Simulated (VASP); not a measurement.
# BAs (F-43m) in VASP: further runs

The runs below take BAs through single point, relaxation of cell and atoms, with LDA.

All numbers are computed with VASP 6.6.1; they aren't measurements. Logs are shortened: lines on timing, memory, paths and dates and some standing lists are left out, and cuts for length are marked.

**1. The cell of the first run**

Symmetry: F-43m, No. 216, cubic system. Conventional cell: a = 4.732 Å, b = 4.732 Å, c = 4.732 Å, α = 90.00°, β = 90.00°, γ = 90.00°. B (site symmetry -43m) has 4 As at 2.05 Å within 2.7 Å. Within 2.7 Å of As (site symmetry -43m) lie 4 B at 2.05 Å.

**2. Single point, LDA**

Input file INCAR:

```
SYSTEM = BAs
ALGO     = Normal         ! electronic algorithm
EDIFF    = 1E-6           ! SCF threshold, eV
ENCUT    = 500            ! plane-wave cutoff, eV
GGA      = CA             ! functional
GGA_COMPAT= .FALSE.      
ISIF     = 2              ! what is computed and relaxed
ISMEAR   = 0              ! smearing method
LASPH    = .TRUE.         ! aspherical terms in the spheres
LCHARG   = .FALSE.        ! write CHGCAR
LREAL    = .FALSE.        ! projectors in reciprocal space
LWAVE    = .FALSE.        ! write WAVECAR
NBANDS   = 11             ! bands
NELM     = 120            ! most SCF steps
PREC     = Accurate       ! precision mode
SIGMA    = 0.01           ! smearing width, eV
```

Input file KPOINTS:

```
k-points
0
G
  10 10 10
  0 0 0
```

Input file POSCAR:

```
BAs
1.0
    0.0000000000      2.3660397178      2.3660397178
    2.3660397178      0.0000000000      2.3660397178
    2.3660397178      2.3660397178      0.0000000000
B As
1 1
Direct
    0.0000000000      0.0000000000      0.0000000000
    0.2500000000      0.2500000000      0.2500000000
```

Potentials or basis: VASP PAW LDA potentials, release 64 (B, As).

Started as:

```
$ cat potpaw_LDA.64/B/POTCAR potpaw_LDA.64/As/POTCAR > POTCAR
$ mpirun -np 1 vasp_std > vasp.out
```

OUTCAR:

```text
SYSTEM = BAs
   EDIFF = 1E-6
   ENCUT = 500
   GGA = CA
   ISIF = 2
   ISMEAR = 0
   LASPH = .TRUE.
   LREAL = .FALSE.
   NELM = 120
   PREC = Accurate

 ion  position               nearest neighbor table
   1  0.000  0.000  0.000-   2 2.05   2 2.05   2 2.05   2 2.05
   2  0.250  0.250  0.250-   1 2.05   1 2.05   1 2.05   1 2.05

  LATTYP: Found a face centered cubic cell.
 ALAT       =     4.7320794356

  Lattice vectors:

 A1 = (   0.0000000000,   2.3660397178,   2.3660397178)
 A2 = (   2.3660397178,   0.0000000000,   2.3660397178)
 A3 = (   2.3660397178,   2.3660397178,   0.0000000000)

Analysis of symmetry for initial positions (statically):
=====================================================================
 Subroutine PRICEL returns:
 Original cell was already a primitive cell.

 Routine SETGRP: Setting up the symmetry group for a
 face centered cubic supercell.

 Subroutine GETGRP returns: Found 24 space group operations
 (whereof 24 operations were pure point group operations)
 out of a pool of 48 trial point group operations.

The static configuration has the point symmetry T_d .

Analysis of symmetry for dynamics (positions and initial velocities):
=====================================================================
 Subroutine PRICEL returns:
 Original cell was already a primitive cell.

 Routine SETGRP: Setting up the symmetry group for a
 face centered cubic supercell.

 Subroutine GETGRP returns: Found 24 space group operations
 (whereof 24 operations were pure point group operations)
 out of a pool of 48 trial point group operations.

The dynamic configuration has the point symmetry T_d .

 Subroutine INISYM returns: Found 24 space group operations
 (whereof 24 operations are pure point group operations),
 and found     1 'primitive' translations

----------------------------------------------------------------------------------------

                                     Primitive cell

  volume of cell :      26.4909

  direct lattice vectors                    reciprocal lattice vectors
     0.000000000  2.366039718  2.366039718    -0.211323587  0.211323587  0.211323587
     2.366039718  0.000000000  2.366039718     0.211323587 -0.211323587  0.211323587
     2.366039718  2.366039718  0.000000000     0.211323587  0.211323587 -0.211323587

  length of vectors
     3.346085458  3.346085458  3.346085458     0.366023189  0.366023189  0.366023189

  position of ions in fractional coordinates (direct lattice)
     0.000000000  0.000000000  0.000000000
     0.250000000  0.250000000  0.250000000

  ion indices of the primitive-cell ions
   primitive index   ion index
                 1           1
                 2           2

----------------------------------------------------------------------------------------

 KPOINTS: k-points

Automatic generation of k-mesh.
 Grid dimensions read from file:
 generate k-points for:   10   10   10

 Generating k-lattice:

  Cartesian coordinates                     Fractional coordinates (reciprocal lattice)
    -0.021132359  0.021132359  0.021132359     0.100000000  0.000000000  0.000000000
     0.021132359 -0.021132359  0.021132359     0.000000000  0.100000000  0.000000000
     0.021132359  0.021132359 -0.021132359     0.000000000  0.000000000  0.100000000

  Length of vectors
     0.036602319  0.036602319  0.036602319

  Shift w.r.t. Gamma in fractional coordinates (k-lattice)
     0.000000000  0.000000000  0.000000000

 Subroutine IBZKPT returns following result:
 ===========================================

 Found     47 irreducible k-points:

 Following reciprocal coordinates:
            Coordinates               Weight
  0.000000  0.000000  0.000000      1.000000
  0.100000  0.000000  0.000000      8.000000
  0.200000  0.000000  0.000000      8.000000
  0.300000  0.000000  0.000000      8.000000
  0.400000  0.000000  0.000000      8.000000
  0.500000  0.000000  0.000000      4.000000
[... 16 lines left out ...]
  0.300000  0.300000  0.000000      6.000000
  0.400000  0.300000  0.000000     24.000000
 [... further k-points ...]
   k-points           NKPTS =     47   k-points in BZ     NKDIM =     47   number of bands    NBANDS=     11
   number of dos      NEDOS =    301   number of ions     NIONS =      2
   total plane-waves  NPLWV =  13824
   dimension x,y,z NGX =    24 NGY =   24 NGZ =   24
   dimension x,y,z NGXF=    48 NGYF=   48 NGZF=   48
   ions per type =               1   1
   NGX,Y,Z   is equivalent  to a cutoff of  11.92, 11.92, 11.92 a.u.
   NGXF,Y,Z  is equivalent  to a cutoff of  23.85, 23.85, 23.85 a.u.
 SYSTEM =  BAs
   PREC   = accura    normal or accurate (medium, high low for compatibility)
   ISTART =      0    job   : 0-new  1-cont  2-samecut
   ICHARG =      2    charge: 1-file 2-atom 10-const
   ISPIN  =      1    spin polarized calculation?
   LNONCOLLINEAR =      F non collinear calculations
   LSORBIT =      F    spin-orbit coupling
   LASPH  =      T    aspherical Exc in radial PAW
   ENCUT  =  500.0 eV  36.75 Ry    6.06 a.u.   6.10  6.10  6.10*2*pi/ulx,y,z
   NELM   =    120;   NELMIN=  2; NELMDL= -5     # of ELM steps
   EDIFF  = 0.1E-05   stopping-criterion for ELM
   LREAL  =      F    real-space projection
   EDIFFG = 0.1E-04   stopping-criterion for IOM
   NSW    =      0    number of steps for IOM
   IBRION =     -1    ionic relax: 0-MD 1-quasi-New 2-CG
   NFREE  =      0    steps in history (QN), initial steepest desc. (CG)
   ISIF   =      2    stress and relaxation
   ISYM   =      2    0-nonsym 1-usesym 2-fastsym
   POTIM  = 0.5000    time-step for ionic-motion
   TEBEG  =    0.0;   TEEND  =   0.0 temperature during run
   PSTRESS=    0.0 pullay stress
   NELECT =       8.0000    total number of electrons
   NUPDOWN=      -1.0000    fix difference up-down
   EMIN   =  10.00;   EMAX   =-10.00  energy-range for DOS
   EFERMI =   0.00;   METHOD = LEGACY
   ISMEAR =     0;   SIGMA  =   0.01  broadening in eV -4-tet -1-fermi 0-gaus
   EFERMI_NEDOS =   21; number of points for ismear=-14 and -15
   IALGO  =     38    algorithm
   IMIX   =      4    mixing-type and parameters
     AMIX     =   0.40;   BMIX     =  1.00
     AMIX_MAG =   1.60;   BMIX_MAG =  1.00
  volume/ion in A,a.u.               =      13.25        89.38
  Fermi-wavevector in a.u.,A,eV,Ry     =   1.098347  2.075574 16.413600  1.206366
  Thomas-Fermi vector in A             =   2.234723
   LORBIT       =      0    0 simple, 1 ext, 2 COOP (PROOUT), +10 PAW based schemes
   GGA     = CA    functional components
   LHFCALC =     F    Hartree Fock is set to
   AEXX    =    0.0000 exact exchange contribution
   IVDW    =     0    specifies the selected vdW correction
   LEPSILON=     F    determine dielectric tensor
   LRPA    =     F    only Hartree local field effects (RPA)
 non-spin polarized calculation
 Gauss-broadening in eV      SIGMA  =   0.01
  energy-cutoff  :      500.00
  volume of cell :       26.49
 maximum number of plane-waves:       692
   NGX = 13   NGY = 13   NGZ = 13

 number of electron       8.0000001 magnetization

 Free energy of the ion-electron system (eV)
  ---------------------------------------------------
  ext. energy  EPLUGINS =         0.00000000
  ---------------------------------------------------
  free energy    TOTEN  =       -12.92568662 eV

  energy without entropy =      -12.92568662  energy(sigma->0) =      -12.92568662

 E-fermi :   6.5678     XC(G=0): -10.9024

 val. band max:        6.4806941517   @ k =   0.0000   0.0000   0.0000
 cond. band min:       7.5773619969   @ k =   0.4000   0.4000   0.0000
 fundamental gap:      1.0966678453
 Fermi energy:         6.5677716366

 k-point     1 :       0.0000    0.0000    0.0000
  band No.  band energies     occupation
      1      -9.1559      2.00000
      2       6.4807      2.00000
      3       6.4807      2.00000
      4       6.4807      2.00000
      5       9.7670      0.00000
      6       9.7670      0.00000
      7       9.7670      0.00000
      8      11.5381      0.00000
      9      15.9813      0.00000
     10      19.6322      0.00000
     11      19.6322      0.00000

 k-point     2 :       0.1000    0.0000    0.0000
  band No.  band energies     occupation
      1      -8.9879      2.00000
      2       5.0751      2.00000
      3       6.1692      2.00000
      4       6.1692      2.00000
      5       9.9638      0.00000
      6      10.1750      0.00000
      7      10.1750      0.00000
      8      12.3365      0.00000
      9      16.6458      0.00000
     10      18.4647      0.00000
     11      18.4647      0.00000

 k-point     3 :       0.2000    0.0000    0.0000
  band No.  band energies     occupation
      1      -8.4920      2.00000
      2       2.6704      2.00000
      3       5.5795      2.00000
      4       5.5795      2.00000
      5       9.8065      0.00000
      6      10.9038      0.00000
      7      10.9038      0.00000
      8      13.8373      0.00000
      9      17.6670      0.00000
     10      17.7170      0.00000
     11      17.7170      0.00000

 k-point     4 :       0.3000    0.0000    0.0000
  band No.  band energies     occupation
      1      -7.7037      2.00000
      2       0.3304      2.00000
      3       5.0602      2.00000
      4       5.0602      2.00000
      5       9.5643      0.00000
      6      11.2987      0.00000
      7      11.2987      0.00000
      8      14.9574      0.00000
      9      17.8241      0.00000
     10      18.1785      0.00000
     11      18.1785      0.00000
[... 239 lines left out ...]
 k-point    22 :      -0.2000    0.2000    0.0000
  band No.  band energies     occupation
      1      -7.4343      2.00000
      2       0.9656      2.00000
      3       2.2897      2.00000
      4       5.1557      2.00000
      5      10.4865      0.00000
      6      11.6409      0.00000
      7      12.5454      0.00000
      8      13.5583      0.00000
      9      16.4007      0.00000
     10      19.1106      0.00000
     11      20.8147      0.00000

 k-point    23 :       0.3000    0.3000    0.0000
  band No.  band energies     occupation
      1      -7.1953      2.00000
      2       1.2791      2.00000
      3       3.1987      2.00000
      4       3.1987      2.00000
      5       7.8108      0.00000
      6      10.0924      0.00000
      7      15.0393      0.00000
      8      15.0393      0.00000
      9      17.6380      0.00000
     10      21.6616      0.00000
     11      21.8109      0.00000

 k-point    24 :       0.4000    0.3000    0.0000
  band No.  band energies     occupation
      1      -6.4491      2.00000
      2       0.0055      2.00000
      3       2.3868      2.00000
      4       2.8947      2.00000
      5       8.1143      0.00000
      6       9.8257      0.00000
      7      15.4428      0.00000
      8      15.6570      0.00000
      9      18.6247      0.00000
     10      22.4849      0.00000
     11      22.5746      0.00000

 [... further k-points ...]

------------------------ aborting loop because EDIFF is reached ----------------------------------------

  FORCE on cell =-STRESS in cart. coord.  units (eV):
  Direction    XX          YY          ZZ          XY          YZ          ZX
  --------------------------------------------------------------------------------------
  -------------------------------------------------------------------------------------
  Total        0.1604768      0.1604768      0.1604768      0.0000000      0.0000000      0.0000000
  in kB        9.7056965      9.7056965      9.7056965      0.0000000      0.0000000      0.0000000
  external PRESSURE =       9.7056965 kB  Pullay stress =       0.0000000 kB

 VOLUME and BASIS-vectors are now :
 -----------------------------------------------------------------------------
  energy-cutoff  :      500.00
  volume of cell :       26.49
      direct lattice vectors                 reciprocal lattice vectors
     0.000000000  2.366039718  2.366039718    -0.211323587  0.211323587  0.211323587
     2.366039718  0.000000000  2.366039718     0.211323587 -0.211323587  0.211323587
     2.366039718  2.366039718  0.000000000     0.211323587  0.211323587 -0.211323587

 POSITION                                       TOTAL-FORCE (eV/Angst)
 -----------------------------------------------------------------------------------
      0.00000      0.00000      0.00000        -0.000000     -0.000000     -0.000000
      1.18302      1.18302      1.18302         0.000000      0.000000      0.000000
 -----------------------------------------------------------------------------------
    total drift:                                0.000000      0.000000      0.000000

  FREE ENERGIE OF THE ION-ELECTRON SYSTEM (eV)
  ---------------------------------------------------
  free  energy   TOTEN  =       -12.9256866152 eV

  energy  without entropy=      -12.9256866152  energy(sigma->0) =      -12.92568662
```

It took 6.2 s on 1 thread of Intel Xeon 8481C, shared host; peak memory 0.13 GiB.

What came out:

```yaml
Free_energy: -12.9257 eV
Pressure: 1.0 GPa
Band_gap_on_the_k_mesh: 1.10 eV (least direct gap 3.29 eV)
```

Levels at points of the mesh, in eV from the valence-band top:
```csv
k point,band 1,band 2,band 3,band 4,band 5,band 6,band 7,band 8
"(0.00, 0.00, 0.00)",-15.64,0.00,0.00,0.00,3.29,3.29,3.29,5.06
"(0.50, 0.00, 0.00)",-12.68,-8.97,-1.87,-1.87,2.86,4.78,4.78,8.75
"(0.50, 0.50, 0.00)",-11.35,-8.59,-4.20,-4.20,1.32,1.38,11.51,11.51
```

A k mesh can miss the band edges.

**3. Relaxation of cell and atoms, LDA**

Input file INCAR:

```
SYSTEM = BAs
PREC = Accurate
ENCUT = 500
EDIFF = 1E-7
ISMEAR = 0
SIGMA = 0.01
LREAL = .False.
LASPH = .True.
NELM = 120
ALGO = Normal
ISIF = 3
LWAVE = .False.
LCHARG = .False.
GGA = CA
IBRION = 2
NSW = 80
EDIFFG = -0.001
GGA_COMPAT = .False.
NELMIN = 4
```

Input file KPOINTS:

```
regular mesh
0
Gamma
  10 10 10
  0 0 0
```

Input file POSCAR:

```
BAs
1.0
    0.0000000000      2.3659270558      2.3659270558
    2.3659270558      0.0000000000      2.3659270558
    2.3659270558      2.3659270558      0.0000000000
B As
1 1
Direct
    0.0000000000      0.0000000000      0.0000000000
    0.2500000000      0.2500000000      0.2500000000
```

Potentials or basis: VASP PAW LDA potentials, release 64 (B, As).

Started as:

```
$ cat potpaw_LDA.64/B/POTCAR potpaw_LDA.64/As/POTCAR > POTCAR
$ mpirun -np 1 vasp_std > vasp.out
```

Run time: 15 s. Hardware: 1 thread of Intel Xeon (Emerald Rapids), shared host; peak memory 0.13 GiB.

It converged, with:

- Free energy: -12.9262 eV
- Relaxed volume: 13.33 Å³/atom
- Relaxed cell: a = 3.353 Å, b = 3.353 Å, c = 3.353 Å, α = 60.00°, β = 60.00°, γ = 60.00°
- Space group after relaxing (to 0.1 Å): F-43m (No. 216)
- Energy gained by relaxing: 0.3 meV/atom
- Ionic steps: 3
- Pressure after relaxing: 0.0 GPa
- Band gap on the k mesh: 1.10 eV (least direct gap 3.28 eV)

Step by step:
```tsv
step	energy change (eV)	largest force (eV/Å)	pressure (GPa)	volume (Å³)
1	0.0000	0.0000	0.99	26.49
2	-0.0002	0.0000	-0.76	26.80
3	-0.0005	0.0000	0.00	26.66
```

Final structure:
```
B As
1.0
     0.00000    2.37118    2.37118
     2.37118    0.00000    2.37118
     2.37118    2.37118    0.00000
B As
1 1
Cartesian
  0.0000 0.0000 0.0000
  1.1856 1.1856 1.1856
```

Levels at points of the mesh, in eV from the valence-band top:
```
           k point  band 2  band 3  band 4  band 5  band 6  band 7
(0.00, 0.00, 0.00)    0.00    0.00    0.00    3.28    3.28    3.28
(0.50, 0.00, 0.00)   -8.92   -1.85   -1.85    2.82    4.78    4.78
(0.50, 0.50, 0.00)   -8.55   -4.17   -4.17    1.32    1.39   11.44
```

A k mesh can miss the band edges.
